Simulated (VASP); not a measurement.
Runs of VASP 6.6.1 on LiZnCl3. The structure is that of space group Pm-3m (No. 221), or close to it. The cells are those of the table. 

```csv
task,level,cell,k mesh,cutoff (eV),smearing,gap on the mesh (eV)
single point,PBE,"a = 4.739 Å, 5 atoms",6 × 6 × 6,520,gaussian 0.02 eV,1.77
single point,PBE,"a = 4.901 Å, 5 atoms",4 × 4 × 4,520,gaussian 0.1 eV,1.61
single point,PBE,"a = 4.938 Å, 5 atoms",6 × 6 × 6,520,gaussian 0.02 eV,1.53
single point,PBE,"a = 4.686 Å, 5 atoms",6 × 6 × 6,520,gaussian 0.02 eV,(b)
single point,r2SCAN,"a = 4.890 Å, 5 atoms",6 × 6 × 6,520,gaussian 0.02 eV,2.28
single point,PBE,"a = 4.841 Å, 5 atoms",6 × 6 × 6,520,gaussian 0.02 eV,(a)
relaxation of cell and atoms,PBE,"relaxed from a = 4.533 Å, 5 atoms",4 × 4 × 4,600,gaussian 0.1 eV,1.61
single point,PBE,"a = 4.986 Å, 5 atoms",6 × 6 × 6,520,gaussian 0.02 eV,1.44
```

Alike in all rows: potentials or basis VASP PAW PBE potentials, release 64 (Li_sv, Zn, Cl); no spin polarisation.

Problem. Fill in the values left out.

Solution. (a) 1.71; (b) 1.79.

A k mesh can miss the band edges.

Wall-clock times with 5 atoms in the input: PBE cell relaxation, 21 s; PBE single point (6 runs), 17 to 46 s each; r2SCAN single point, 77 s. They ran on one MPI rank of Intel Xeon 8481C. Launch command: `mpirun -np 1 vasp_std > vasp.out`. This isn't a like-for-like benchmark. The hosts were shared with other jobs.
